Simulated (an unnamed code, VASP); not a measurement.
## Two plane-wave programs on Nb

Contents of INCAR:

```
  ALGO = Normal
  EDIFF = 1E-6
  ENCUT = 520
  GGA = CA
  ISIF = 2
  ISMEAR = -1
  LASPH = T
  LCHARG = F
  LREAL = F
  LWAVE = F
  NBANDS = 20
  NELM = 60
  PREC = Accurate
  SIGMA = 0.1
```

KPOINTS

```
k-points
0
Gamma
  11 11 11
```

The input POSCAR:

```
Nb
1.0
    0.0000000000      2.7993964480      2.7993964480
    2.7993964480      0.0000000000      2.7993964480
    2.7993964480      2.7993964480      0.0000000000
Nb
2
Direct
    0.1250000000      0.1250000000      0.1250000000
    0.8750000000      0.8750000000      0.8750000000
```

Input for the unnamed code:

```yaml
crystal:
  lattice:
    - [0.0, 2.799396448, 2.799396448]
    - [2.799396448, 0.0, 2.799396448]
    - [2.799396448, 2.799396448, 0.0]
  atoms:
    - { symbol: Nb, position: [0.125, 0.125, 0.125] }
    - { symbol: Nb, position: [0.875, 0.875, 0.875] }
hamiltonian:
  xc: lda
  pseudopotentials:
    kind: paw
    paw:
      Nb: "pseudopotentials/Nb.paw"
basis:
  ecutwfc: 420
  fft_grid_basis: typed
kpoints:
  mp_grid: { grid: [11, 11, 11], shift: [0, 0, 0] }
magnetization:
  spin_polarized: false
scf:
  occupations: { method: fermi_dirac, width: 0.1 }
  lower_state_search: "off"
output:
  stress: true
```

Alike in both runs: task single point; functional LDA; k mesh 11 × 11 × 11; occupations fermi-dirac, width 0.1 eV; no spin polarisation.

|  | VASP | unnamed code |
| --- | --- | --- |
| version | VASP 6.6.1 | unnamed code |
| potentials or method | VASP PAW LDA potentials, release 64 (Nb_sv), cutoff 520 eV | plane waves (420 eV) with PAW, scalar-relativistic |
| valence electrons in the cell | 26 | 26 |

VASP gave:

```
pressure (GPa) : 8.2
```

Question: Which values does the unnamed code return?

Answer: Pressure (GPa): 8.1.

LDA's correlation is that of Perdew and Zunger in VASP and of Perdew and Wang (1992) in the unnamed code.

Cost of the runs:

|  | unnamed code | VASP |
| --- | --- | --- |
| wall time | 1.6 s | not given |
| run on | 2 threads | 1 core |
| processor | Arm Neoverse V1 | AMD EPYC 7R13 |
| launch command | not recorded | `mpirun -np 1 vasp_std > vasp.out` |

Each run was timed once on a shared host, so it is rough. A time includes anything else that the run computed. The unnamed code was a development build.
